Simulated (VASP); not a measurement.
# Zn7O (P-31m) in VASP: single point with PBE

Aim: the single point of Zn7O with PBE.

Everything below comes from runs of VASP 6.6.1. Logs are shortened: lines on timing, memory, paths and dates and some standing lists are left out, and cuts for length are marked.

### Step 1. The cell of the first run

It takes space group P-31m (No. 162, trigonal). Conventional cell: a = 4.562 Å, b = 4.562 Å, c = 7.459 Å, α = 90.00°, β = 90.00°, γ = 120.00°. Within 2.9 Å of Zn (site symmetry m) lie 1 O at 2.21 Å and 7 Zn at 2.60 to 2.70 Å. Within 3.5 Å of Zn (site symmetry -3m) lie 6 Zn at 2.67 Å. O (site symmetry -3m) has 6 Zn at 2.21 Å within 2.9 Å.

The cell was generated, and may not be a known phase.

### Step 2. Single point, PBE

Input file INCAR:

```
PREC = Accurate
ENCUT = 520
EDIFF = 1E-7
ISMEAR = 0
SIGMA = 0.1
LREAL = False
LASPH = True
NELM = 100
ALGO = Normal
ISIF = 2
LWAVE = False
LCHARG = False
GGA = PE
NBANDS = 55
```

Input file KPOINTS:

```
regular mesh
0
Gamma
  12 12 4
```

Input file POSCAR:

```
Zn7O
1.0
    4.5619419827      0.0000000000      0.0000000000
   -2.2809709913      3.9507576476      0.0000000000
    0.0000000000      0.0000000000      7.4587898447
Zn O
7 1
Direct
    0.6580897711      0.0000000000      0.2901187153
    0.0000000000      0.6580897711      0.2901187153
    0.3419102289      0.3419102289      0.2901187153
    0.0000000000      0.3419102289      0.7098812847
    0.3419102289      0.0000000000      0.7098812847
    0.6580897711      0.6580897711      0.7098812847
    0.0000000000      0.0000000000      0.0000000000
    0.0000000000      0.0000000000      0.5000000000
```

Potentials or basis: VASP PAW PBE potentials, release 64 (Zn, O).

Run with:

```console
cat potpaw_PBE.64/Zn/POTCAR potpaw_PBE.64/O/POTCAR > POTCAR
mpirun -np 1 vasp_std > vasp.out
```

OUTCAR:

```text
PREC = Accurate
   ENCUT = 520
   EDIFF = 1E-7
   ISMEAR = 0
   LREAL = False
   LASPH = True
   NELM = 100
   ISIF = 2
   GGA = PE

 ion  position               nearest neighbor table
   1  0.658  0.000  0.290-   8 2.21   3 2.60   3 2.60   2 2.60   2 2.60   7 2.67   2 2.70   3 2.70

   2  0.000  0.658  0.290-   8 2.21   3 2.60   1 2.60   3 2.60   1 2.60   7 2.67   1 2.70   3 2.70

   3  0.342  0.342  0.290-   8 2.21   1 2.60   2 2.60   1 2.60   2 2.60   7 2.67   2 2.70   1 2.70

   4  0.000  0.342  0.710-   8 2.21   6 2.60   5 2.60   6 2.60   5 2.60   7 2.67   5 2.70   6 2.70

   5  0.342  0.000  0.710-   8 2.21   6 2.60   6 2.60   4 2.60   4 2.60   7 2.67   4 2.70   6 2.70

   6  0.658  0.658  0.710-   8 2.21   5 2.60   4 2.60   5 2.60   4 2.60   7 2.67   4 2.70   5 2.70

   7  0.000  0.000  0.000-   2 2.67   4 2.67   1 2.67   5 2.67   3 2.67   6 2.67
   8  0.000  0.000  0.500-   2 2.21   4 2.21   1 2.21   5 2.21   3 2.21   6 2.21

  LATTYP: Found a hexagonal cell.
 ALAT       =     4.5619419827
 C/A-ratio  =     1.6350032230

  Lattice vectors:

 A1 = (   4.5619419827,   0.0000000000,   0.0000000000)
 A2 = (  -2.2809709913,   3.9507576476,   0.0000000000)
 A3 = (   0.0000000000,   0.0000000000,   7.4587898447)

Analysis of symmetry for initial positions (statically):
=====================================================================
 Subroutine PRICEL returns:
 Original cell was already a primitive cell.

 Routine SETGRP: Setting up the symmetry group for a
 hexagonal supercell.

 Subroutine GETGRP returns: Found 12 space group operations
 (whereof 12 operations were pure point group operations)
 out of a pool of 24 trial point group operations.

The static configuration has the point symmetry D_3d.

Analysis of symmetry for dynamics (positions and initial velocities):
=====================================================================
 Subroutine PRICEL returns:
 Original cell was already a primitive cell.

 Routine SETGRP: Setting up the symmetry group for a
 hexagonal supercell.

 Subroutine GETGRP returns: Found 12 space group operations
 (whereof 12 operations were pure point group operations)
 out of a pool of 24 trial point group operations.

The dynamic configuration has the point symmetry D_3d.

 Subroutine INISYM returns: Found 12 space group operations
 (whereof 12 operations are pure point group operations),
 and found     1 'primitive' translations

----------------------------------------------------------------------------------------

                                     Primitive cell

  volume of cell :     134.4307

  direct lattice vectors                    reciprocal lattice vectors
     4.561941983  0.000000000  0.000000000     0.219204892  0.126558003  0.000000000
    -2.280970991  3.950757648  0.000000000     0.000000000  0.253116007  0.000000000
     0.000000000  0.000000000  7.458789845     0.000000000  0.000000000  0.134070006

  length of vectors
     4.561941983  4.561941983  7.458789845     0.253116007  0.253116007  0.134070006

  position of ions in fractional coordinates (direct lattice)
     0.658089771  0.000000000  0.290118715
     0.000000000  0.658089771  0.290118715
     0.341910229  0.341910229  0.290118715
     0.000000000  0.341910229  0.709881285
     0.341910229  0.000000000  0.709881285
     0.658089771  0.658089771  0.709881285
     0.000000000  0.000000000  0.000000000
     0.000000000  0.000000000  0.500000000

  ion indices of the primitive-cell ions
   primitive index   ion index
                 1           1
                 2           2
                 3           3
                 4           4
                 5           5
                 6           6
                 7           7
                 8           8

----------------------------------------------------------------------------------------

 KPOINTS: regular mesh

Automatic generation of k-mesh.
 Grid dimensions read from file:
 generate k-points for:   12   12    4

 Generating k-lattice:

  Cartesian coordinates                     Fractional coordinates (reciprocal lattice)
     0.018267074  0.010546500  0.000000000     0.083333333  0.000000000  0.000000000
     0.000000000  0.021093001  0.000000000     0.000000000  0.083333333  0.000000000
     0.000000000  0.000000000  0.033517502     0.000000000  0.000000000  0.250000000

  Length of vectors
     0.021093001  0.021093001  0.033517502

  Shift w.r.t. Gamma in fractional coordinates (k-lattice)
     0.000000000  0.000000000  0.000000000

 Subroutine IBZKPT returns following result:
 ===========================================

 Found     69 irreducible k-points:

 Following reciprocal coordinates:
            Coordinates               Weight
  0.000000  0.000000  0.000000      1.000000
  0.083333  0.000000  0.000000      6.000000
  0.166667  0.000000  0.000000      6.000000
  0.250000  0.000000  0.000000      6.000000
  0.333333  0.000000  0.000000      6.000000
  0.416667  0.000000  0.000000      6.000000
[... 16 lines left out ...]
  0.250000  0.000000  0.250000     12.000000
  0.333333  0.000000  0.250000     12.000000
 [... further k-points ...]
   k-points           NKPTS =     69   k-points in BZ     NKDIM =     69   number of bands    NBANDS=     55
   number of dos      NEDOS =    301   number of ions     NIONS =      8
   total plane-waves  NPLWV =  72576
   dimension x,y,z NGX =    36 NGY =   36 NGZ =   56
   dimension x,y,z NGXF=    72 NGYF=   72 NGZF=  112
   ions per type =               7   1
   NGX,Y,Z   is equivalent  to a cutoff of  13.12, 13.12, 12.48 a.u.
   NGXF,Y,Z  is equivalent  to a cutoff of  26.24, 26.24, 24.96 a.u.
 SYSTEM =  unknown system
   PREC   = accura    normal or accurate (medium, high low for compatibility)
   ISTART =      0    job   : 0-new  1-cont  2-samecut
   ICHARG =      2    charge: 1-file 2-atom 10-const
   ISPIN  =      1    spin polarized calculation?
   LNONCOLLINEAR =      F non collinear calculations
   LSORBIT =      F    spin-orbit coupling
   LASPH  =      T    aspherical Exc in radial PAW
   ENCUT  =  520.0 eV  38.22 Ry    6.18 a.u.   8.48  8.48 13.87*2*pi/ulx,y,z
   NELM   =    100;   NELMIN=  2; NELMDL= -5     # of ELM steps
   EDIFF  = 0.1E-06   stopping-criterion for ELM
   LREAL  =      F    real-space projection
   EDIFFG = 0.1E-05   stopping-criterion for IOM
   NSW    =      0    number of steps for IOM
   IBRION =     -1    ionic relax: 0-MD 1-quasi-New 2-CG
   NFREE  =      0    steps in history (QN), initial steepest desc. (CG)
   ISIF   =      2    stress and relaxation
   ISYM   =      2    0-nonsym 1-usesym 2-fastsym
   POTIM  = 0.5000    time-step for ionic-motion
   TEBEG  =    0.0;   TEEND  =   0.0 temperature during run
   PSTRESS=    0.0 pullay stress
   NELECT =      90.0000    total number of electrons
   NUPDOWN=      -1.0000    fix difference up-down
   EMIN   =  10.00;   EMAX   =-10.00  energy-range for DOS
   EFERMI =   0.00;   METHOD = LEGACY
   ISMEAR =     0;   SIGMA  =   0.10  broadening in eV -4-tet -1-fermi 0-gaus
   EFERMI_NEDOS =   21; number of points for ismear=-14 and -15
   IALGO  =     38    algorithm
   IMIX   =      4    mixing-type and parameters
     AMIX     =   0.40;   BMIX     =  1.00
     AMIX_MAG =   1.60;   BMIX_MAG =  1.00
  volume/ion in A,a.u.               =      16.80       113.40
  Fermi-wavevector in a.u.,A,eV,Ry     =   1.432153  2.706377 27.906406  2.051063
  Thomas-Fermi vector in A             =   2.551812
   LORBIT       =      0    0 simple, 1 ext, 2 COOP (PROOUT), +10 PAW based schemes
   GGA     = PE    functional components
   LHFCALC =     F    Hartree Fock is set to
   AEXX    =    0.0000 exact exchange contribution
   IVDW    =     0    specifies the selected vdW correction
   LEPSILON=     F    determine dielectric tensor
   LRPA    =     F    only Hartree local field effects (RPA)
 non-spin polarized calculation
 Gauss-broadening in eV      SIGMA  =   0.10
  energy-cutoff  :      520.00
  volume of cell :      134.43
 maximum number of plane-waves:      3669
 NGX is ok and might be reduce to    36

 number of electron      89.9999955 magnetization

 Free energy of the ion-electron system (eV)
  ---------------------------------------------------
  ext. energy  EPLUGINS =         0.00000000
  ---------------------------------------------------
  free energy    TOTEN  =       -13.51405983 eV

  energy without entropy =      -13.50383742  energy(sigma->0) =      -13.50894862

 E-fermi :   2.0033     XC(G=0): -10.4843

 val. band max:        1.9832881909   @ k =   0.2500   0.0000   0.0000
 cond. band min:       2.0143056564   @ k =   0.3333   0.0833   0.2500
 fundamental gap:      0.0310174655
 Fermi energy:         2.0032789801

 k-point     1 :       0.0000    0.0000    0.0000
  band No.  band energies     occupation
      1     -16.6829      2.00000
      2      -7.0260      2.00000
      3      -6.9029      2.00000
      4      -5.8362      2.00000
      5      -5.7564      2.00000
      6      -5.7440      2.00000
[... 47 lines left out ...]
     54       5.4360      0.00000
     55       5.8729      0.00000

 k-point     2 :       0.0833    0.0000    0.0000
  band No.  band energies     occupation
      1     -16.6800      2.00000
      2      -6.9768      2.00000
      3      -6.8599      2.00000
      4      -5.8618      2.00000
      5      -5.8113      2.00000
      6      -5.7539      2.00000
[... 47 lines left out ...]
     54       6.1818      0.00000
     55       6.6974      0.00000
[... 1216 lines left out ...]
     54       7.9190      0.00000
     55       8.2149      0.00000

 k-point    24 :       0.3333    0.0000    0.2500
  band No.  band energies     occupation
      1     -16.6512      2.00000
      2      -6.5628      2.00000
      3      -6.2074      2.00000
      4      -6.0616      2.00000
      5      -6.0444      2.00000
      6      -5.8672      2.00000
[... 47 lines left out ...]
     54       8.8399      0.00000
     55       9.1531      0.00000

 [... further k-points ...]

------------------------ aborting loop because EDIFF is reached ----------------------------------------

  FORCE on cell =-STRESS in cart. coord.  units (eV):
  Direction    XX          YY          ZZ          XY          YZ          ZX
  --------------------------------------------------------------------------------------
  -------------------------------------------------------------------------------------
  Total        0.2904802      0.2904802      0.2077384      0.0000000      0.0000000     -0.0000000
  in kB        3.4620123      3.4620123      2.4758763      0.0000000      0.0000000     -0.0000000
  external PRESSURE =       3.1333003 kB  Pullay stress =       0.0000000 kB

 VOLUME and BASIS-vectors are now :
 -----------------------------------------------------------------------------
  energy-cutoff  :      520.00
  volume of cell :      134.43
      direct lattice vectors                 reciprocal lattice vectors
     4.561941983  0.000000000  0.000000000     0.219204892  0.126558003  0.000000000
    -2.280970991  3.950757648  0.000000000     0.000000000  0.253116007  0.000000000
     0.000000000  0.000000000  7.458789845     0.000000000  0.000000000  0.134070006

 POSITION                                       TOTAL-FORCE (eV/Angst)
 -----------------------------------------------------------------------------------
      3.00217      0.00000      2.16393        -0.015491     -0.000000     -0.009236
     -1.50108      2.59995      2.16393         0.007746     -0.013416     -0.009236
      0.77989      1.35080      2.16393         0.007746      0.013416     -0.009236
     -0.77989      1.35080      5.29486        -0.007746      0.013416      0.009236
      1.55977      0.00000      5.29486         0.015491      0.000000      0.009236
      1.50108      2.59995      5.29486        -0.007746     -0.013416      0.009236
      0.00000      0.00000      0.00000         0.000000      0.000000     -0.000000
      0.00000      0.00000      3.72939         0.000000      0.000000     -0.000000
 -----------------------------------------------------------------------------------
    total drift:                               -0.000000     -0.000000      0.000000

  FREE ENERGIE OF THE ION-ELECTRON SYSTEM (eV)
  ---------------------------------------------------
  free  energy   TOTEN  =       -13.5140598295 eV

  energy  without entropy=      -13.5038374183  energy(sigma->0) =      -13.50894862
```

Run time: 5.5 min. Hardware: 1 thread of Intel Xeon 6975P-C (Granite Rapids), shared host; peak memory 0.5 GiB.

What came out:

```yaml
Free_energy: -13.5141 eV
Pressure: 0.3 GPa
Largest_force: 0.018 eV/Å
Band_gap_on_the_k_mesh: zero (bands 45 and 46 overlap by 2.45 eV)
```

Forces in eV/Å, atoms in the order of the input:
```
Zn  -0.015  0.000 -0.009
Zn   0.008 -0.013 -0.009
Zn   0.008  0.013 -0.009
Zn  -0.008  0.013  0.009
Zn   0.015  0.000  0.009
Zn  -0.008 -0.013  0.009
Zn   0.000  0.000  0.000
O    0.000  0.000  0.000
```

The gap in the log of VASP goes by the Fermi energy; the results here count the filled bands.